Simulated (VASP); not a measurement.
Here is a VASP 6.6.1 calculation.

Contents of INCAR:

```
PREC = Accurate ; ENCUT = 520
EDIFF = 1E-6 ; ISMEAR = -1
SIGMA = 0.05 ; LREAL = False
LASPH = True ; NELM = 100
ALGO = Normal ; ISIF = 2
LWAVE = False ; LCHARG = False
GGA = PE ; IBRION = 2
NSW = 80 ; EDIFFG = -0.02
KPAR = 4
```

KPOINTS

```
regular mesh
0
Gamma
  20 20 20
```

The input POSCAR:

```
Si2W
1.0
   -1.5851824729      1.5851824729      3.8620387842
    1.5851824729     -1.5851824729      3.8620387842
    1.5851824729      1.5851824729     -3.8620387842
Si W
2 1
Direct
    0.3343886318      0.3343886318      0.0000000000
    0.6656113682      0.6656113682      0.0000000000
    0.0000000000      0.0000000000      0.0000000000
```

Potentials or basis: VASP PAW PBE potentials, release 64 (Si, W_sv).

Command:

```bash
$ cat potpaw_PBE.64/Si/POTCAR potpaw_PBE.64/W_sv/POTCAR > POTCAR
$ mpirun -np 4 vasp_std > vasp.out
```

Problem. Estimate the band gap on the k mesh.

Solution. Zero (bands 11 and 12 overlap by 1.41 eV).

Problem. Estimate the energy gained by relaxing.

Solution. 0.2 meV/atom.

Stress tensor (GPa, compression positive):
```
13.09  0.00  0.00
 0.00 13.09  0.00
 0.00  0.00 14.98
```

Caveat: spin-orbit coupling is left out, which moves the levels of the heavy elements.

The PBE relaxation behind this (3 atoms in its input) took 4.9 min (wall time) on 4 MPI ranks of Intel Xeon Platinum 8259CL (Skylake/Cascade Lake). The host was shared with other jobs.
